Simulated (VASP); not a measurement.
The system is Mg2Ti3O3.

```
Mg Ti O
1.0
     4.84136    0.00000    0.00000
    -2.42068    4.19274    0.00000
     0.00000    0.00000    5.18280
Mg Ti O
2 3 3
Direct
  0.33333 0.66667 0.50000
  0.66667 0.33333 0.50000
  0.00000 0.00000 0.00000
  0.33333 0.66667 0.00000
  0.66667 0.33333 0.00000
  0.75724 0.00000 0.50000
  0.00000 0.75724 0.50000
  0.24276 0.24276 0.50000
```

The cell was generated, and may not be a known phase.

| Quantity | Value |
| --- | --- |
| Program | VASP 6.6.1 |
| Task | relaxation of cell and atoms |
| Functional | PBE |
| Potentials or basis | VASP PAW PBE potentials, release 64 (Mg, Ti_sv, O) |
| Cutoff | 600 eV |
| k mesh | 4 × 4 × 3 |
| Occupations | gaussian, width 0.2 eV |
| Spin | collinear spin |
| Starting moments | [0.0, 0.0, 1.0, 1.0, 1.0, 0.0, 0.0, 0.0] μB |

At the start: pressure 18.1 GPa; volume 13.15 Å³/atom.

Question: How do energy, volume and symmetry change on relaxing?

Answer: Over 6 steps the energy falls by 333.3 meV/atom and the volume is 16.14 Å³/atom (+22.7 %); space group P-62m (No. 189, to 0.1 Å) before and after; moment 4.65 μB per cell.

Step by step:
```csv
step,energy change (eV),largest force (eV/Å),pressure (GPa),volume (Å³)
1,0.0000,3.9045,18.09,105.20
2,-2.4873,1.1560,-1.71,129.33
3,-2.5151,1.0441,-3.08,132.57
4,-2.6439,0.0161,1.28,127.92
5,-2.6460,0.1389,0.75,128.42
6,-2.6663,0.0646,0.33,129.11
```

Final structure:
```
CELL_PARAMETERS angstrom
5.31137 0.00000 0.00000
-2.65569 4.59978 0.00000
0.00000 0.00000 5.28478
ATOMIC_POSITIONS crystal
Mg 0.33333 0.66667 0.50000
Mg 0.66667 0.33333 0.50000
Ti 0.00000 0.00000 0.00000
Ti 0.33333 0.66667 0.00000
Ti 0.66667 0.33333 0.00000
O 0.70045 0.00000 0.50000
O 0.00000 0.70045 0.50000
O 0.29955 0.29955 0.50000
```

Caveat: the k points lie up to 0.40 Å⁻¹ apart in the final cell; the volume moved by over 15 % at a fixed basis, so the end points are rough; the relaxation stopped at a loose force limit of 0.08 eV/Å, so its end isn't a converged minimum.

Cost: the PBE cell relaxation behind this (8 atoms in its input) needed 28 min of wall time on one MPI rank of Intel Xeon 8259CL. Command: `mpirun -np 1 vasp_std > vasp.out`. The host was shared with other jobs.
